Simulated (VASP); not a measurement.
Here is a VASP 6.6.1 calculation.

File INCAR:

```
PREC = Accurate
ENCUT = 520
EDIFF = 1E-6
ISMEAR = 1
SIGMA = 0.5
LREAL = False
LASPH = True
NELM = 120
ALGO = Normal
ISIF = 2
LWAVE = False
LCHARG = True
LDIPOL = True
IDIPOL = 3
DIPOL = 0.5 0.5 0.309
GGA = PS
LELF = True
LVHAR = True
LVACPOTAV = True
NBANDS = 20
GGA_COMPAT = False
NELMDL = -8
```

KPOINTS

```
Automatic mesh
0
Gamma
  6 6 1
```

POSCAR

```
PbO2
1.0
    3.2266568574      0.0000000000      0.0000000000
   -1.6133284287      2.7943668078      0.0000000000
    0.0000000000      0.0000000000     29.1605373616
Pb O
1 2
Direct
    0.3333333333      0.6666666667      0.3086362877
    0.6666666667      0.3333333333      0.3521443905
    0.6666666667      0.3333333333      0.2651281850
```

Potentials or basis: VASP PAW PBE potentials, release 64 (Pb_d, O).

Run with:

```bash
$ cat potpaw_PBE.64/Pb_d/POTCAR potpaw_PBE.64/O/POTCAR > POTCAR
$ mpirun -np 1 vasp_std > vasp.out
```

(1) Predict the largest force.

(2) What does it give for the work function of the lower face?

(3) Predict the work function of the upper face.

## Answers

(1) 0.096 eV/Å.

(2) 8.12 eV.

(3) 8.12 eV.

Caveat: the k points lie up to 0.37 Å⁻¹ apart; the PAW data sets were made with another functional, which shifts forces and pressure a little.

The PBEsol single point behind this (3 atoms in its input) took 31 s of wall time on one MPI rank of Intel Xeon 6975P-C (Granite Rapids). The host was shared with other jobs.
